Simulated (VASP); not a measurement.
## B31As33 (a cell with a defect): single point with PBEsol

B31As33 (a cell with a defect):

```
CELL_PARAMETERS angstrom
9.53576 0.00000 0.00000
0.00000 9.53576 0.00000
0.00000 0.00000 9.53576
ATOMIC_POSITIONS crystal
B 0.99984 0.99967 0.00006
B 0.00024 0.00009 0.49958
B 0.00023 0.49925 0.00043
B 0.99999 0.49974 0.50009
B 0.49937 0.00009 0.00041
B 0.49983 0.99989 0.50004
B 0.49985 0.49970 0.00017
B 0.24912 0.24893 0.99988
B 0.24571 0.24553 0.49699
B 0.24979 0.74995 0.99963
B 0.24607 0.75342 0.50135
B 0.75011 0.24965 0.99961
B 0.75358 0.24596 0.50144
B 0.75043 0.75028 0.00111
B 0.75468 0.75445 0.49886
B 0.24912 0.99951 0.24932
B 0.24978 0.99924 0.75028
B 0.24569 0.49653 0.24588
B 0.24606 0.50100 0.75379
B 0.75006 0.99925 0.25001
B 0.75046 0.00073 0.75068
B 0.75361 0.50104 0.24628
B 0.75463 0.49839 0.75482
B 0.99967 0.24896 0.24934
B 0.99939 0.24961 0.75030
B 0.99941 0.74992 0.24997
B 0.00091 0.75030 0.75065
B 0.49667 0.24555 0.24589
B 0.50126 0.24594 0.75376
B 0.50117 0.75346 0.24624
B 0.49859 0.75446 0.75483
As 0.50282 0.50263 0.50315
As 0.12473 0.12463 0.12501
As 0.12312 0.12295 0.62628
As 0.12313 0.62594 0.12331
As 0.12423 0.62494 0.62529
As 0.62612 0.12299 0.12329
As 0.62513 0.12396 0.62527
As 0.62503 0.62485 0.12436
As 0.64474 0.64454 0.64499
As 0.37459 0.37446 0.12338
As 0.35812 0.35796 0.64008
As 0.37457 0.87677 0.12323
As 0.37535 0.87593 0.62514
As 0.87694 0.37437 0.12330
As 0.87614 0.37516 0.62511
As 0.87539 0.87526 0.12557
As 0.87815 0.87805 0.62680
As 0.37457 0.12305 0.37478
As 0.37450 0.12297 0.87703
As 0.35822 0.63958 0.35836
As 0.37527 0.62481 0.87628
As 0.87682 0.12293 0.37469
As 0.87547 0.12520 0.87566
As 0.87608 0.62475 0.37552
As 0.87815 0.62648 0.87834
As 0.12325 0.37449 0.37485
As 0.12308 0.37435 0.87709
As 0.12307 0.87673 0.37473
As 0.12534 0.87528 0.87559
As 0.63973 0.35803 0.35837
As 0.62494 0.37512 0.87631
As 0.62493 0.87590 0.37557
As 0.62667 0.87802 0.87836
```

- Program: VASP 6.6.1
- Task: single point
- Functional: PBEsol
- Potentials or basis: VASP PAW PBE potentials, release 64 (B, As)
- Cutoff: 420 eV
- k mesh: 1 × 1 × 1, shifted
- Occupations: fermi-dirac, width 0.05 eV
- Spin: no spin polarisation
- Dipole correction: no
- Charge: 2
- Further INCAR settings: LREAL = Auto; ALGO = Normal; EDIFF = 1e-06; NBANDS = 167; ISYM = 0; NELECT = 256.0

```
Largest force : 0.247 eV/Å
```

Forces on the atoms (eV/Å):
```
B    0.036  0.037  0.038
B    0.039  0.044  0.109
B    0.045  0.113  0.040
B    0.036  0.037  0.036
B    0.119  0.048  0.037
B    0.042  0.023  0.041
B    0.035  0.037  0.028
B    0.041  0.049  0.041
B    0.006  0.008  0.070
B    0.031  0.047  0.029
B    0.066 -0.009  0.075
B    0.048  0.032  0.036
B   -0.010  0.053  0.061
B    0.043  0.040  0.038
B    0.065  0.071  0.001
B    0.042  0.040  0.042
B    0.034  0.034  0.044
B    0.011  0.082  0.009
B    0.059  0.077 -0.005
B    0.042  0.030  0.030
B    0.047  0.040  0.043
B   -0.015  0.067  0.059
B    0.075  0.009  0.077
B    0.043  0.047  0.049
B    0.039  0.034  0.043
B    0.031  0.044  0.036
B    0.036  0.045  0.040
B    0.082  0.006  0.004
B    0.066  0.050 -0.006
B    0.077 -0.015  0.062
B    0.010  0.076  0.075
As  -0.143 -0.135 -0.149
As  -0.023 -0.034 -0.039
As  -0.018 -0.015 -0.086
As  -0.015 -0.089 -0.012
As  -0.049 -0.042 -0.043
As  -0.096 -0.020 -0.008
As  -0.047 -0.030 -0.042
As  -0.033 -0.029 -0.039
As  -0.076 -0.079 -0.083
As  -0.028 -0.033 -0.039
As   0.011  0.004  0.160
As  -0.094 -0.018 -0.053
As  -0.030 -0.041 -0.049
As  -0.021 -0.084 -0.060
As  -0.047 -0.025 -0.040
As  -0.041 -0.041 -0.034
As  -0.053 -0.067 -0.102
As  -0.023 -0.037 -0.022
As  -0.079 -0.067 -0.012
As  -0.001  0.167  0.004
As  -0.020 -0.049 -0.042
As  -0.011 -0.057 -0.077
As  -0.051 -0.032 -0.048
As  -0.041 -0.035 -0.023
As  -0.060 -0.110 -0.057
As  -0.049 -0.033 -0.028
As  -0.060 -0.085 -0.012
As  -0.059 -0.018 -0.087
As  -0.029 -0.043 -0.035
As   0.170  0.000  0.010
As  -0.041 -0.017 -0.047
As  -0.044 -0.040 -0.030
As  -0.118 -0.065 -0.059
```

Levels at points of the mesh, in eV from the Fermi level:
```tsv
k point	band 126	band 127	band 128	band 129	band 130	band 131
(0.25, 0.25, 0.25)	-1.41	-0.67	-0.67	0.67	1.25	1.26
```

Run time: 13 min on 1 thread of Intel Xeon 6975P-C (shared host), peak memory 0.7 GiB.

Caveat: the k points lie up to 0.66 Å⁻¹ apart; the cell carries a net charge on a neutralising background, which shifts energy and pressure; the cell is charged against a uniform background, so pressure and absolute levels hang on convention; the PAW data sets were made with another functional, which shifts forces and pressure a little.
